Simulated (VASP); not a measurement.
# Mg4MnTl2Sn (I-42m) in VASP: single point with r2SCAN

Aim: the single point of Mg4MnTl2Sn with r2SCAN.

Everything below comes from runs of VASP 6.6.1. Logs are shortened: lines on timing, memory, paths and dates and some standing lists are left out, and cuts for length are marked.

### Step 1. The cell of the first run

The structure is tetragonal, space group I-42m (No. 121). The conventional cell has a = 7.447 Å, b = 7.447 Å, c = 6.264 Å, α = 90.00°, β = 90.00°, γ = 90.00°. Tl (site symmetry 222) has 2 Tl at 3.13 Å and 8 Mg at 3.14 to 3.16 Å and 2 Mn at 3.72 Å and 2 Sn at 3.72 Å within 4.1 Å. Within 3.3 Å of Mn (site symmetry -42m) lie 4 Mg at 2.47 Å and 2 Sn at 3.13 Å. Within 3.2 Å of Sn (site symmetry -42m) lie 4 Mg at 2.44 Å and 2 Mn at 3.13 Å. Within 3.2 Å of Mg (site symmetry m) lie 1 Sn at 2.44 Å and 1 Mn at 2.47 Å and 4 Tl at 3.14 to 3.16 Å.

### Step 2. Single point, r2SCAN

File POSCAR:

```
Mg4MnTl2Sn
1.0
   -3.7234270000      3.7234270000      3.1318850000
    3.7234270000     -3.7234270000      3.1318850000
    3.7234270000      3.7234270000     -3.1318850000
Tl Mn Sn Mg
2 1 1 4
Direct
    0.5000000000      0.0000000000      0.5000000000
    0.0000000000      0.5000000000      0.5000000000
    0.5000000000      0.5000000000      0.0000000000
    0.0000000000      0.0000000000      0.0000000000
    0.4262000000      0.4262000000      0.3588000000
    0.5738000000      0.9326000000      0.0000000000
    0.0674000000      0.0674000000      0.6412000000
    0.9326000000      0.5738000000      0.0000000000
```

File INCAR.step1:

```
PREC     = Accurate       # precision mode
ENCUT    = 520            # plane-wave cutoff, eV
ISMEAR   = -1             # smearing method
SIGMA    = 0.1            # smearing width, eV
LREAL    = False          # projectors in reciprocal space
LASPH    = True           # aspherical terms in the spheres
NELM     = 100            # most SCF steps
NBANDS   = 40             # bands
GGA      = PE             # functional
ALGO     = Normal         # electronic algorithm
EDIFF    = 1E-4           # SCF threshold, eV
LWAVE    = True           # write WAVECAR
LCHARG   = False          # write CHGCAR
```

File INCAR.step2:

```
PREC     = Accurate       # precision mode
ENCUT    = 520            # plane-wave cutoff, eV
EDIFF    = 1E-7           # SCF threshold, eV
ISMEAR   = -1             # smearing method
SIGMA    = 0.1            # smearing width, eV
LREAL    = False          # projectors in reciprocal space
LASPH    = True           # aspherical terms in the spheres
NELM     = 100            # most SCF steps
ALGO     = Normal         # electronic algorithm
ISIF     = 2              # what is computed and relaxed
LWAVE    = False          # write WAVECAR
LCHARG   = True           # write CHGCAR
METAGGA  = R2SCAN         # meta-GGA
LMIXTAU  = True         
LELF     = True           # ELF
LVHAR    = True         
NBANDS   = 40             # bands
ISTART   = 1
```

File KPOINTS:

```
regular mesh
0
Gamma
  7 7 7
```

Potentials or basis: VASP PAW PBE potentials, release 64 (Tl_d, Mn_pv, Sn_d, Mg).

Command:

```
$ cat potpaw_PBE.64/Tl_d/POTCAR potpaw_PBE.64/Mn_pv/POTCAR potpaw_PBE.64/Sn_d/POTCAR potpaw_PBE.64/Mg/POTCAR > POTCAR
$ cp INCAR.step1 INCAR
$ mpirun -np 1 vasp_std > vasp.out
$ cp INCAR.step2 INCAR
$ mpirun -np 1 vasp_std > vasp.out
```

OUTCAR:

```text
PREC = Accurate
   ENCUT = 520
   EDIFF = 1E-7
   ISMEAR = -1
   LREAL = False
   LASPH = True
   NELM = 100
   ISIF = 2
   METAGGA = R2SCAN
   ISTART = 1

 ion  position               nearest neighbor table
   1  0.500  0.000  0.500-   2 3.13   2 3.13   6 3.14   8 3.14   5 3.14   7 3.14   8 3.16   7 3.16
                             6 3.16   5 3.16   4 3.72   4 3.72
   2  0.000  0.500  0.500-   1 3.13   1 3.13   8 3.14   6 3.14   5 3.14   7 3.14   7 3.16   6 3.16
                             5 3.16   8 3.16   4 3.72   4 3.72
   3  0.500  0.500  0.000-   5 2.47   6 2.47   7 2.47   8 2.47   4 3.13   4 3.13
   4  0.000  0.000  0.000-   5 2.44   6 2.44   7 2.44   8 2.44   3 3.13   3 3.13   1 3.72   2 3.72
                             1 3.72   2 3.72
   5  0.426  0.426  0.359-   4 2.44   3 2.47   1 3.14   2 3.14   2 3.16   1 3.16   7 3.47   7 3.47

   6  0.574  0.933  0.000-   4 2.44   3 2.47   2 3.14   1 3.14   2 3.16   1 3.16   8 3.47   8 3.47

   7  0.067  0.067  0.641-   4 2.44   3 2.47   2 3.14   1 3.14   1 3.16   2 3.16   5 3.47   5 3.47

   8  0.933  0.574  0.000-   4 2.44   3 2.47   1 3.14   2 3.14   1 3.16   2 3.16   6 3.47   6 3.47

  LATTYP: Found a body centered tetragonal cell.
 ALAT       =     7.4468540000
 C/A-ratio  =     0.8411296905

  Lattice vectors:

 A1 = (  -3.7234270000,   3.7234270000,   3.1318850000)
 A2 = (   3.7234270000,  -3.7234270000,   3.1318850000)
 A3 = (   3.7234270000,   3.7234270000,  -3.1318850000)

Analysis of symmetry for initial positions (statically):
=====================================================================
 Subroutine PRICEL returns:
 Original cell was already a primitive cell.

 Routine SETGRP: Setting up the symmetry group for a
 body centered tetragonal supercell.

 Subroutine GETGRP returns: Found  8 space group operations
 (whereof  8 operations were pure point group operations)
 out of a pool of 16 trial point group operations.

The static configuration has the point symmetry D_2d.

Analysis of symmetry for dynamics (positions and initial velocities):
=====================================================================
 Subroutine PRICEL returns:
 Original cell was already a primitive cell.

 Routine SETGRP: Setting up the symmetry group for a
 body centered tetragonal supercell.

 Subroutine GETGRP returns: Found  8 space group operations
 (whereof  8 operations were pure point group operations)
 out of a pool of 16 trial point group operations.

The dynamic configuration has the point symmetry D_2d.

 Subroutine INISYM returns: Found  8 space group operations
 (whereof  8 operations are pure point group operations),
 and found     1 'primitive' translations

----------------------------------------------------------------------------------------

                                     Primitive cell

  volume of cell :     173.6807

  direct lattice vectors                    reciprocal lattice vectors
    -3.723427000  3.723427000  3.131885000     0.000000000  0.134284894  0.159648263
     3.723427000 -3.723427000  3.131885000     0.134284894  0.000000000  0.159648263
     3.723427000  3.723427000 -3.131885000     0.134284894  0.134284894  0.000000000

  length of vectors
     6.126705550  6.126705550  6.126705550     0.208614478  0.208614478  0.189907518

  position of ions in fractional coordinates (direct lattice)
     0.500000000  0.000000000  0.500000000
     0.000000000  0.500000000  0.500000000
     0.500000000  0.500000000  0.000000000
     0.000000000  0.000000000  0.000000000
     0.426200000  0.426200000  0.358800000
     0.573800000  0.932600000  0.000000000
     0.067400000  0.067400000  0.641200000
     0.932600000  0.573800000  0.000000000

  ion indices of the primitive-cell ions
   primitive index   ion index
                 1           1
                 2           2
                 3           3
                 4           4
                 5           5
                 6           6
                 7           7
                 8           8

----------------------------------------------------------------------------------------

 KPOINTS: regular mesh

Automatic generation of k-mesh.
 Grid dimensions read from file:
 generate k-points for:    7    7    7

 Generating k-lattice:

  Cartesian coordinates                     Fractional coordinates (reciprocal lattice)
     0.000000000  0.019183556  0.022806895     0.142857143  0.000000000  0.000000000
     0.019183556  0.000000000  0.022806895     0.000000000  0.142857143  0.000000000
     0.019183556  0.019183556  0.000000000     0.000000000  0.000000000  0.142857143

  Length of vectors
     0.029802068  0.029802068  0.027129645

  Shift w.r.t. Gamma in fractional coordinates (k-lattice)
     0.000000000  0.000000000  0.000000000

 Subroutine IBZKPT returns following result:
 ===========================================

 Found     40 irreducible k-points:

 Following reciprocal coordinates:
            Coordinates               Weight
  0.000000  0.000000  0.000000      1.000000
  0.142857 -0.000000  0.000000      8.000000
  0.285714 -0.000000  0.000000      8.000000
  0.428571 -0.000000  0.000000      8.000000
  0.142857  0.142857  0.000000      8.000000
  0.285714  0.142857  0.000000     16.000000
[... 16 lines left out ...]
 -0.142857  0.285714  0.142857      8.000000
 -0.428571  0.428571  0.142857      8.000000
 [... further k-points ...]
   k-points           NKPTS =     40   k-points in BZ     NKDIM =     40   number of bands    NBANDS=     40
   number of dos      NEDOS =    301   number of ions     NIONS =      8
   total plane-waves  NPLWV = 110592
   dimension x,y,z NGX =    48 NGY =   48 NGZ =   48
   dimension x,y,z NGXF=    96 NGYF=   96 NGZF=   96
   ions per type =               2   1   1   4
   NGX,Y,Z   is equivalent  to a cutoff of  13.02, 13.02, 13.02 a.u.
   NGXF,Y,Z  is equivalent  to a cutoff of  26.05, 26.05, 26.05 a.u.
 SYSTEM =  unknown system
   PREC   = accura    normal or accurate (medium, high low for compatibility)
   ISTART =      1    job   : 0-new  1-cont  2-samecut
   ICHARG =      0    charge: 1-file 2-atom 10-const
   ISPIN  =      1    spin polarized calculation?
   LNONCOLLINEAR =      F non collinear calculations
   LSORBIT =      F    spin-orbit coupling
   LASPH  =      T    aspherical Exc in radial PAW
   ENCUT  =  520.0 eV  38.22 Ry    6.18 a.u.  11.39 11.39 11.39*2*pi/ulx,y,z
   NELM   =    100;   NELMIN=  2; NELMDL=  0     # of ELM steps
   EDIFF  = 0.1E-06   stopping-criterion for ELM
   LREAL  =      F    real-space projection
   EDIFFG = 0.1E-05   stopping-criterion for IOM
   NSW    =      0    number of steps for IOM
   IBRION =     -1    ionic relax: 0-MD 1-quasi-New 2-CG
   NFREE  =      0    steps in history (QN), initial steepest desc. (CG)
   ISIF   =      2    stress and relaxation
   ISYM   =      2    0-nonsym 1-usesym 2-fastsym
   POTIM  = 0.5000    time-step for ionic-motion
   TEBEG  =    0.0;   TEEND  =   0.0 temperature during run
   PSTRESS=    0.0 pullay stress
   NELECT =      61.0000    total number of electrons
   NUPDOWN=      -1.0000    fix difference up-down
   EMIN   =  10.00;   EMAX   =-10.00  energy-range for DOS
   EFERMI =   0.00;   METHOD = LEGACY
   ISMEAR =    -1;   SIGMA  =   0.10  broadening in eV -4-tet -1-fermi 0-gaus
   EFERMI_NEDOS =   21; number of points for ismear=-14 and -15
   IALGO  =     38    algorithm
   IMIX   =      4    mixing-type and parameters
     AMIX     =   0.40;   BMIX     =  1.00
     AMIX_MAG =   1.60;   BMIX_MAG =  1.00
  volume/ion in A,a.u.               =      21.71       146.51
  Fermi-wavevector in a.u.,A,eV,Ry     =   1.155050  2.182729 18.152097  1.334142
  Thomas-Fermi vector in A             =   2.291682
   LORBIT       =      0    0 simple, 1 ext, 2 COOP (PROOUT), +10 PAW based schemes
   METAGGA = R2SCAN    functional components
   LHFCALC =     F    Hartree Fock is set to
   AEXX    =    0.0000 exact exchange contribution
   IVDW    =     0    specifies the selected vdW correction
   LEPSILON=     F    determine dielectric tensor
   LRPA    =     F    only Hartree local field effects (RPA)
 non-spin polarized calculation
  energy-cutoff  :      520.00
  volume of cell :      173.68
 maximum number of plane-waves:      4697
 NGX is ok and might be reduce to    48
   NGX = 23   NGY = 23   NGZ = 23

 number of electron      61.0000005 magnetization

 Free energy of the ion-electron system (eV)
  ---------------------------------------------------
  ext. energy  EPLUGINS =         0.00000000
  ---------------------------------------------------
  free energy    TOTEN  =      -156.40819419 eV

  energy without entropy =     -156.22476133  energy(sigma->0) =     -156.31647776

 E-fermi :   5.6080     XC(G=0): -10.6112

 val. band max:        5.6034531404   @ k =  -0.1429   0.1429   0.1429
 cond. band min:       5.6183962357   @ k =  -0.1429   0.4286   0.1429
 fundamental gap:      0.0149430953
 Fermi energy:         5.6079787796

 k-point     1 :       0.0000    0.0000    0.0000
  band No.  band energies     occupation
      1     -43.3265      2.00000
      2     -43.3265      2.00000
      3     -43.3088      2.00000
      4     -16.5949      2.00000
      5     -16.5898      2.00000
      6     -16.5898      2.00000
[... 32 lines left out ...]
     39       9.5241      0.00000
     40      10.7088      0.00000

 k-point     2 :       0.1429   -0.0000    0.0000
  band No.  band energies     occupation
      1     -43.3265      2.00000
      2     -43.3265      2.00000
      3     -43.3088      2.00000
      4     -16.5948      2.00000
      5     -16.5897      2.00000
      6     -16.5897      2.00000
[... 32 lines left out ...]
     39       9.9300      0.00000
     40      11.1125      0.00000

 k-point     3 :       0.2857   -0.0000    0.0000
  band No.  band energies     occupation
      1     -43.3265      2.00000
      2     -43.3265      2.00000
      3     -43.3088      2.00000
      4     -16.5946      2.00000
      5     -16.5895      2.00000
      6     -16.5895      2.00000
[... 853 lines left out ...]
  band No.  band energies     occupation
      1     -43.3265      2.00000
      2     -43.3265      2.00000
      3     -43.3088      2.00000
      4     -16.5945      2.00000
      5     -16.5895      2.00000
      6     -16.5895      2.00000
[... 32 lines left out ...]
     39       9.6743      0.00000
     40      10.4334      0.00000

 k-point    24 :      -0.4286    0.4286    0.1429
  band No.  band energies     occupation
      1     -43.3265      2.00000
      2     -43.3265      2.00000
      3     -43.3088      2.00000
      4     -16.5943      2.00000
      5     -16.5897      2.00000
      6     -16.5892      2.00000
[... 32 lines left out ...]
     39       9.7209      0.00000
     40       9.9581      0.00000

 [... further k-points ...]
[... 5 lines left out ...]
  --------------------------------------------------------------------------------------
  -------------------------------------------------------------------------------------
  Total        6.7628458      6.7628458     10.1495894      0.0000000      0.0000000      0.0000000
  in kB       62.3862069     62.3862069     93.6283929      0.0000000      0.0000000      0.0000000
  external PRESSURE =      72.8002689 kB  Pullay stress =       0.0000000 kB

 VOLUME and BASIS-vectors are now :
 -----------------------------------------------------------------------------
  energy-cutoff  :      520.00
  volume of cell :      173.68
      direct lattice vectors                 reciprocal lattice vectors
    -3.723427000  3.723427000  3.131885000     0.000000000  0.134284894  0.159648263
     3.723427000 -3.723427000  3.131885000     0.134284894  0.000000000  0.159648263
     3.723427000  3.723427000 -3.131885000     0.134284894  0.134284894  0.000000000

 POSITION                                       TOTAL-FORCE (eV/Angst)
 -----------------------------------------------------------------------------------
      0.00000      3.72343      0.00000        -0.000000      0.000000      0.000000
      3.72343      0.00000      0.00000         0.000000      0.000000      0.000000
      0.00000      0.00000      3.13189         0.000000      0.000000      0.000000
      0.00000      0.00000      0.00000         0.000000      0.000000      0.000000
      1.33597      1.33597      1.54590         2.228247      2.228247      1.117478
      1.33597     -1.33597      4.71787         2.228247     -2.228247     -1.117478
      2.38746      2.38746     -1.58599        -2.228247     -2.228247      1.117478
     -1.33597      1.33597      4.71787        -2.228247      2.228247     -1.117478
 -----------------------------------------------------------------------------------
    total drift:                                0.000039      0.000039      0.000003

  FREE ENERGIE OF THE ION-ELECTRON SYSTEM (eV)
  ---------------------------------------------------
  free  energy   TOTEN  =      -156.4081941872 eV

  energy  without entropy=     -156.2247613258  energy(sigma->0) =     -156.31647776
```

Wall time 16 min (1 thread of Intel Xeon Platinum 8488C (Sapphire Rapids), shared host); peak memory 0.58 GiB.

What came out:

| Quantity | Value |
| --- | --- |
| Free energy | -156.4082 eV |
| Pressure | 7.3 GPa |
| Largest force | 3.343 eV/Å |
| Band gap on the k mesh | zero (an odd number of electrons rules out a gap without spin polarisation) |

Forces on the atoms (eV/Å):
```
Tl   0.000  0.000  0.000
Tl   0.000  0.000  0.000
Mn   0.000  0.000  0.000
Sn   0.000  0.000  0.000
Mg   2.228  2.228  1.117
Mg   2.228 -2.228 -1.117
Mg  -2.228 -2.228  1.117
Mg  -2.228  2.228 -1.117
```

Caveat: the cell stands under pressure; the PAW data sets were made with another functional, which shifts forces and pressure a little; spin-orbit coupling is left out, which moves the levels of the heavy elements; the run has no spin polarisation.
